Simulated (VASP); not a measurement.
Runs of VASP 6.6.1 on InPd. The structure is that of space group Pm-3m (No. 221), or close to it. The cells are those of the table. 

```csv
task,cell,k mesh,gap on the mesh (eV),pressure (GPa),relaxed volume (Å³/atom)
relaxation of cell and atoms,"relaxed from a = 3.305 Å, 2 atoms",12 × 12 × 12,none,-0.1,18.08
single point,"a = 3.305 Å, 2 atoms",6 × 6 × 6,none,(a),-
single point,"a = 3.305 Å, 2 atoms",12 × 12 × 12,none,0.1,-
relaxation of cell and atoms,"relaxed from a = 3.107 Å, 2 atoms",6 × 6 × 6,none,-0.4,18.15
```

Alike in all rows: level PBE; potentials or basis VASP PAW PBE potentials, release 64 (In_d, Pd); no spin polarisation; cutoff (eV) 500; smearing gaussian 0.1 eV.

Estimate the missing entries.

(a) 0.3.

Caveats: spin-orbit coupling is left out, which moves the levels of the heavy elements; the volume moved by over 15 % at a fixed basis, so the end points are rough (at least some runs).

A k mesh can miss the band edges, and the runs leave out spin-orbit coupling on In, Pd.

A gap of «none» marks levels without a gap at the run's occupations.

Wall time of the runs with 2 atoms in the input: PBE single point (2 runs), 4 to 11 s each; PBE cell relaxation (2 runs), 14 to 19 s each. They ran on one MPI rank of Intel Xeon 6975P-C (Granite Rapids). Launch command: `mpirun -np 1 vasp_std > vasp.out`. This isn't a like-for-like benchmark. The hosts were shared with other jobs.
